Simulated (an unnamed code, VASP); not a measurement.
**CO2 in VASP and in the unnamed code**

```
CELL_PARAMETERS angstrom
-1.95482 1.95482 2.96751
1.95482 -1.95482 2.96751
1.95482 1.95482 -2.96751
ATOMIC_POSITIONS crystal
C 0.00000 0.00000 0.00000
C 0.75000 0.25000 0.50000
O 0.37500 0.29235 0.41735
O 0.04235 0.62500 0.91735
O 0.70765 0.12500 0.08265
O 0.87500 0.95765 0.58265
```

Alike in both runs: functional r2SCAN; k mesh 8 × 8 × 8; occupations gaussian, width 0.02 eV; no spin polarisation.

The unnamed code relaxed the structure, and its values are those at the end. VASP's run is a single point on that final structure, the one shown.

|  | VASP | unnamed code |
| --- | --- | --- |
| version | VASP 6.6.1 | unnamed code |
| potentials or method | VASP PAW PBE potentials, release 64 (C, O) | scalar-relativistic, plane waves, PAW |
| plane-wave cutoff (eV) | 520 | 500 |
| valence electrons in the cell | 32 | 32 |

```tsv
	VASP	unnamed code	unnamed code less VASP
gap on the k mesh at the Fermi level (eV)	8.48	8.59	+0.117
least direct gap on the mesh (eV)	8.88	8.97	+0.091
pressure (GPa)	2.2	0.0	-2.24
rms of the force components (eV/Å)	0.061	0.000	-0.0606
```

VASP's potentials were made for PBE, not for r2SCAN.

Run times:

|  | VASP | unnamed code |
| --- | --- | --- |
| wall time | not given | 33 s |
| run on | 1 core | 1 thread |
| processor | Intel Xeon 8259CL | virtual AMD Turin (Zen 5) |
| launch command | `mpirun -np 1 vasp_std > vasp.out` | `dft run input.yaml --threads 1 --pin off --max-ram 2560MiB --backend cpu --events-out ev --progress --plain --runs-dir out` |

Each time is that of a single run on a host shared with other jobs, which can slow it. The unnamed code's time covers its whole relaxation, of 4 steps. The unnamed code was a development build. These times show the scale of the cost.
